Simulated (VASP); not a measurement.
# Na2H5 (P6/mmm) in VASP: a series of runs

Runs on Na2H5. Level: PBE. Tasks: relaxation of cell and atoms, single point.

Program: VASP 6.6.1. These are calculated values, not measurements. Logs are shortened: lines on timing, memory, paths and dates and some standing lists are left out, and cuts for length are marked.

### 1 The cell of the first run

It takes space group P6/mmm (No. 191, hexagonal). The conventional cell has a = 6.051 Å, b = 6.051 Å, c = 3.081 Å, α = 90.00°, β = 90.00°, γ = 120.00°. Within 3.1 Å of Na (site symmetry -6m2) lie 6 H at 2.33 Å and 2 Na at 3.08 Å. Within 1.0 Å of H (site symmetry 6mm) lie 1 H at 0.75 Å. Within 3.1 Å of H (site symmetry mmm) lie 4 Na at 2.33 Å and 6 H at 3.03 to 3.08 Å.

The cell was generated, and may not be a known phase.

### 2 Relaxation of cell and atoms, PBE

Contents of INCAR:

```
SYSTEM = Na2H5
ALGO = Normal
EDIFF = 1E-7
EDIFFG = -0.04
ENCUT = 500
GGA = PE
GGA_COMPAT = .False.
IBRION = 2
ISIF = 3
ISMEAR = 0
LASPH = .True.
LCHARG = .False.
LREAL = .False.
LWAVE = .False.
NELM = 120
NELMIN = 4
NSW = 90
PREC = Accurate
SIGMA = 0.1
```

Contents of KPOINTS:

```
k-points
0
Gamma
  3 3 6
  0 0 0
```

Contents of POSCAR:

```
Na2H5
1.0
    6.0513155051      0.0000000000      0.0000000000
   -3.0256577526      5.2405929537      0.0000000000
    0.0000000000      0.0000000000      3.0807594538
Na H
2 5
Direct
    0.3333333333      0.6666666667      0.0000000000
    0.6666666667      0.3333333333      0.0000000000
    0.0000000000      0.0000000000      0.1220248687
    0.0000000000      0.0000000000      0.8779751313
    0.5000000000      0.0000000000      0.5000000000
    0.0000000000      0.5000000000      0.5000000000
    0.5000000000      0.5000000000      0.5000000000
```

Potentials or basis: VASP PAW PBE potentials, release 64 (Na_pv, H).

Command:

```
> cat potpaw_PBE.64/Na_pv/POTCAR potpaw_PBE.64/H/POTCAR > POTCAR
> mpirun -np 1 vasp_std > vasp.out
```

OUTCAR:

```text
SYSTEM = Na2H5
   EDIFF = 1E-7
   EDIFFG = -0.04
   ENCUT = 500
   GGA = PE
   IBRION = 2
   ISIF = 3
   ISMEAR = 0
   LASPH = .True.
   LREAL = .False.
   NELM = 120
   NELMIN = 4
   NSW = 90
   PREC = Accurate

 ion  position               nearest neighbor table
   1  0.333  0.667  0.000-
   2  0.667  0.333  0.000-
   3  0.000  0.000  0.122-   4 0.75
   4  0.000  0.000  0.878-   3 0.75
   5  0.500  0.000  0.500-
   6  0.000  0.500  0.500-
   7  0.500  0.500  0.500-

  LATTYP: Found a hexagonal cell.
 ALAT       =     6.0513155051
 C/A-ratio  =     0.5091057393

  Lattice vectors:

 A1 = (   6.0513155051,   0.0000000000,   0.0000000000)
 A2 = (  -3.0256577526,   5.2405929537,   0.0000000000)
 A3 = (   0.0000000000,   0.0000000000,   3.0807594538)

Analysis of symmetry for initial positions (statically):
=====================================================================
 Subroutine PRICEL returns:
 Original cell was already a primitive cell.

 Routine SETGRP: Setting up the symmetry group for a
 hexagonal supercell.

 Subroutine GETGRP returns: Found 24 space group operations
 (whereof 24 operations were pure point group operations)
 out of a pool of 24 trial point group operations.

The static configuration has the point symmetry D_6h.

Analysis of symmetry for dynamics (positions and initial velocities):
=====================================================================
 Subroutine PRICEL returns:
 Original cell was already a primitive cell.

 Routine SETGRP: Setting up the symmetry group for a
 hexagonal supercell.

 Subroutine GETGRP returns: Found 24 space group operations
 (whereof 24 operations were pure point group operations)
 out of a pool of 24 trial point group operations.

The dynamic configuration has the point symmetry D_6h.

 Subroutine INISYM returns: Found 24 space group operations
 (whereof 24 operations are pure point group operations),
 and found     1 'primitive' translations

----------------------------------------------------------------------------------------

                                     Primitive cell

  volume of cell :      97.6985

[... 97 lines left out ...]
   NUPDOWN=      -1.0000    fix difference up-down
   EMIN   =  10.00;   EMAX   =-10.00  energy-range for DOS
   EFERMI =   0.00;   METHOD = LEGACY
   ISMEAR =     0;   SIGMA  =   0.10  broadening in eV -4-tet -1-fermi 0-gaus
   EFERMI_NEDOS =   21; number of points for ismear=-14 and -15
   IALGO  =     38    algorithm
   IMIX   =      4    mixing-type and parameters
     AMIX     =   0.40;   BMIX     =  1.00
     AMIX_MAG =   1.60;   BMIX_MAG =  1.00
  volume/ion in A,a.u.               =      13.96        94.19
  Fermi-wavevector in a.u.,A,eV,Ry     =   0.948484  1.792375 12.240100  0.899622
  Thomas-Fermi vector in A             =   2.076677
   LORBIT       =      0    0 simple, 1 ext, 2 COOP (PROOUT), +10 PAW based schemes
   GGA     = PE    functional components
   LHFCALC =     F    Hartree Fock is set to
   AEXX    =    0.0000 exact exchange contribution
   IVDW    =     0    specifies the selected vdW correction
   LEPSILON=     F    determine dielectric tensor
   LRPA    =     F    only Hartree local field effects (RPA)
 conjugate gradient relaxation of ions
 non-spin polarized calculation
 Gauss-broadening in eV      SIGMA  =   0.10
  energy-cutoff  :      500.00
  volume of cell :       97.70
 maximum number of plane-waves:      2492
 NGX is ok and might be reduce to    48

 number of electron      19.0000009 magnetization

 Free energy of the ion-electron system (eV)
  ---------------------------------------------------
  ext. energy  EPLUGINS =         0.00000000
  ---------------------------------------------------
  free energy    TOTEN  =       -17.81831496 eV

  energy without entropy =      -17.79858327  energy(sigma->0) =      -17.80844911

 E-fermi :  -2.4747     XC(G=0):  -6.7513

 val. band max:       -2.5243946724   @ k =   0.3333   0.0000   0.5000
 cond. band min:      -2.4457079922   @ k =   0.3333   0.3333   0.3333
 fundamental gap:      0.0786866802
 Fermi energy:        -2.4746567766

 k-point     1 :       0.0000    0.0000    0.0000
  band No.  band energies     occupation
      1     -24.5355      2.00000
      2     -24.5355      2.00000
      3     -24.5050      2.00000
      4     -24.5050      2.00000
      5     -24.4504      2.00000
      6     -24.4457      2.00000
      7      -8.2099      2.00000
      8      -5.2559      2.00000
      9      -3.1631      2.00000
     10      -3.1631      2.00000
     11       2.4734      0.00000
     12       2.5264      0.00000
     13       2.5264      0.00000
[... 162 lines left out ...]
  band No.  band energies     occupation
      1     -24.5716      2.00000
      2     -24.5716      2.00000
      3     -24.5192      2.00000
      4     -24.5040      2.00000
      5     -24.5040      2.00000
      6     -24.4888      2.00000
      7      -7.1047      2.00000
      8      -3.0231      2.00000
      9      -3.0231      2.00000
     10      -2.1534      0.00001
     11       2.4127      0.00000
     12       2.9370      0.00000
     13       2.9370      0.00000

------------------------ aborting loop because EDIFF is reached ----------------------------------------

  FORCE on cell =-STRESS in cart. coord.  units (eV):
  Direction    XX          YY          ZZ          XY          YZ          ZX
  --------------------------------------------------------------------------------------
  -------------------------------------------------------------------------------------
  Total       -0.1636332     -0.1636332      0.1562377      0.0000000     -0.0000000      0.0000000
  in kB       -2.6834522     -2.6834522      2.5621726      0.0000000     -0.0000000      0.0000000
  external PRESSURE =      -0.9349106 kB  Pullay stress =       0.0000000 kB

 VOLUME and BASIS-vectors are now :
 -----------------------------------------------------------------------------
  energy-cutoff  :      500.00
  volume of cell :       97.70
      direct lattice vectors                 reciprocal lattice vectors
     6.051315505  0.000000000  0.000000000     0.165253324  0.095409051  0.000000000
    -3.025657753  5.240592954  0.000000000     0.000000000  0.190818102  0.000000000
     0.000000000  0.000000000  3.080759454     0.000000000  0.000000000  0.324595287

 POSITION                                       TOTAL-FORCE (eV/Angst)
 -----------------------------------------------------------------------------------
     -0.00000      3.49373      0.00000        -0.000000     -0.000000     -0.000000
      3.02566      1.74686      0.00000         0.000000     -0.000000      0.000000
      0.00000      0.00000      0.37593        -0.000000      0.000000     -0.012478
      0.00000      0.00000      2.70483        -0.000000      0.000000      0.012478
      3.02566      0.00000      1.54038        -0.000000     -0.000000      0.000000
     -1.51283      2.62030      1.54038        -0.000000     -0.000000      0.000000
      1.51283      2.62030      1.54038        -0.000000     -0.000000      0.000000
 -----------------------------------------------------------------------------------
    total drift:                               -0.000000      0.000000      0.000000

  FREE ENERGIE OF THE ION-ELECTRON SYSTEM (eV)
  ---------------------------------------------------
  free  energy   TOTEN  =       -17.8183149555 eV

  energy  without entropy=      -17.7985832668  energy(sigma->0) =      -17.80844911

 reached required accuracy - stopping structural energy minimisation
```

Run time: 20 s. Hardware: 1 thread of Intel Xeon 8481C, shared host; peak memory 0.21 GiB.

Results:

```yaml
Free_energy: -17.8183 eV
Pressure_after_relaxing: -0.1 GPa
Largest_force_after_relaxing: 0.012 eV/Å
Band_gap_on_the_k_mesh: zero (an odd number of electrons rules out a gap without spin polarisation)
```

Forces on the atoms (eV/Å):
```
Na   0.000  0.000  0.000
Na   0.000  0.000  0.000
H    0.000  0.000 -0.012
H    0.000  0.000  0.012
H    0.000  0.000  0.000
H    0.000  0.000  0.000
H    0.000  0.000  0.000
```

Stress tensor (GPa, compression positive):
```
-0.27  0.00  0.00
 0.00 -0.27  0.00
 0.00  0.00  0.26
```

Final structure:
```cif
data_structure
_symmetry_space_group_name_H-M 'P 1'
_symmetry_Int_Tables_number 1
_cell_length_a 6.0513
_cell_length_b 6.0513
_cell_length_c 3.0808
_cell_angle_alpha 90.000
_cell_angle_beta 90.000
_cell_angle_gamma 120.000
_cell_volume 97.70
loop_
_atom_site_label
_atom_site_type_symbol
_atom_site_fract_x
_atom_site_fract_y
_atom_site_fract_z
_atom_site_occupancy
Na1 Na 0.33333 0.66667 0.00000 1
Na2 Na 0.66667 0.33333 0.00000 1
H1 H 0.00000 0.00000 0.12202 1
H2 H 0.00000 0.00000 0.87798 1
H3 H 0.50000 0.00000 0.50000 1
H4 H 0.00000 0.50000 0.50000 1
H5 H 0.50000 0.50000 0.50000 1
```

Caveat: the k points lie up to 0.40 Å⁻¹ apart in the final cell, too coarse for converged energies and pressures of a metal; the relaxation stopped at its first step, so nothing moved; an odd number of electrons without spin polarisation forces a metal; a magnetic or distorted state may lie lower.

### 3 Single point, PBE

Contents of INCAR:

```
PREC = Accurate
ENCUT = 500
EDIFF = 1E-6
ISMEAR = 0
SIGMA = 0.1
LREAL = False
LASPH = True
NELM = 120
ALGO = Normal
ISIF = 2
LWAVE = False
LCHARG = False
GGA = PE
NBANDS = 18
GGA_COMPAT = False
```

Contents of KPOINTS:

```
regular mesh
0
Gamma
  6 6 12
```

Contents of POSCAR:

```
Na2H5
1.0
    6.0445078592      0.0000000000      0.0000000000
   -3.0222539296      5.2346973594      0.0000000000
    0.0000000000      0.0000000000      3.0868081302
Na H
2 5
Direct
    0.3333333333      0.6666666667      0.0000000000
    0.6666666667      0.3333333333      0.0000000000
    0.0000000000      0.0000000000      0.1217597945
    0.0000000000      0.0000000000      0.8782402055
    0.5000000000      0.0000000000      0.5000000000
    0.0000000000      0.5000000000      0.5000000000
    0.5000000000      0.5000000000      0.5000000000
```

Potentials or basis: VASP PAW PBE potentials, release 64 (Na_pv, H).

Command:

```
> cat potpaw_PBE.64/Na_pv/POTCAR potpaw_PBE.64/H/POTCAR > POTCAR
> mpirun -np 1 vasp_std > vasp.out
```

Wall time 71 s (1 thread of Intel Xeon 8481C, shared host); peak memory 0.24 GiB.

It converged, with:

| Item | Value |
| --- | --- |
| Free energy | -17.8306 eV |
| Pressure | -0.1 GPa |
| Largest force | 0.007 eV/Å |
| Band gap on the k mesh | zero (an odd number of electrons rules out a gap without spin polarisation) |

Forces on the atoms (eV/Å):
```
Na   0.000  0.000  0.000
Na   0.000  0.000  0.000
H    0.000  0.000 -0.007
H    0.000  0.000  0.007
H    0.000  0.000  0.000
H    0.000  0.000  0.000
H    0.000  0.000  0.000
```

Levels at points of the mesh, in eV from the Fermi level:
```tsv
k point	band 7	band 8	band 9	band 10	band 11	band 12	band 13	band 14
(0.00, 0.00, 0.00)	-5.68	-2.73	-0.63	-0.63	5.01	5.06	5.06	10.15
(0.50, 0.00, 0.00)	-5.58	-2.48	-1.61	-0.74	5.98	6.39	7.88	8.49
(0.00, 0.00, 0.50)	-4.60	-1.30	0.50	0.50	4.73	5.53	7.41	7.97
(0.50, 0.00, 0.50)	-4.59	-0.76	-0.28	0.45	4.92	5.00	6.29	7.16
```

Caveat: an odd number of electrons without spin polarisation forces a metal; a magnetic or distorted state may lie lower.

The gap in the log of VASP goes by the Fermi energy; the results here count the filled bands.